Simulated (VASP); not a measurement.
Here is a VASP 6.6.1 calculation.

File INCAR:

```
SYSTEM = MgAu
PREC = Accurate
ENCUT = 520
EDIFF = 1E-6
ISMEAR = -1
SIGMA = 0.05
LREAL = .FALSE.
LASPH = .TRUE.
NELM = 150
ALGO = Normal
ISIF = 2
LWAVE = .FALSE.
LCHARG = .TRUE.
LNONCOLLINEAR = .TRUE.
MAGMOM = 0 0 0 0 0 0
LORBIT = 11
LSORBIT = .TRUE.
GGA_COMPAT = .FALSE.
LORBMOM = .TRUE.
LMAXMIX = 4
GGA = PE
LVHAR = .TRUE.
NBANDS = 25
```

Contents of KPOINTS:

```
Automatic mesh
0
G
  13 13 13
  0 0 0
```

The input POSCAR:

```
MgAu
1.0
    3.2590000000      0.0000000000      0.0000000000
    0.0000000000      3.2590000000      0.0000000000
    0.0000000000      0.0000000000      3.2590000000
Mg Au
1 1
Direct
    0.5000000000      0.5000000000      0.5000000000
    0.0000000000      0.0000000000      0.0000000000
```

Potentials or basis: VASP PAW PBE potentials, release 64 (Mg, Au).

Command:

```sh
$ cat potpaw_PBE.64/Mg/POTCAR potpaw_PBE.64/Au/POTCAR > POTCAR
$ mpirun -np 1 vasp_ncl > vasp.out
```

Task: What does it give for the pressure?

Result: 2.8 GPa.

Task: What does it give for the net moment?

Result: 0.00 μB per cell.

Moments on the atoms (μB; x, y, z):
```
Mg  0.00 0.00 0.00
Au  0.00 0.00 0.00
```

Cost: the PBE single point with spin-orbit coupling behind this (2 atoms in its input) took 34 s on one MPI rank of Intel Xeon 6975P-C (Granite Rapids). The host was shared with other jobs.
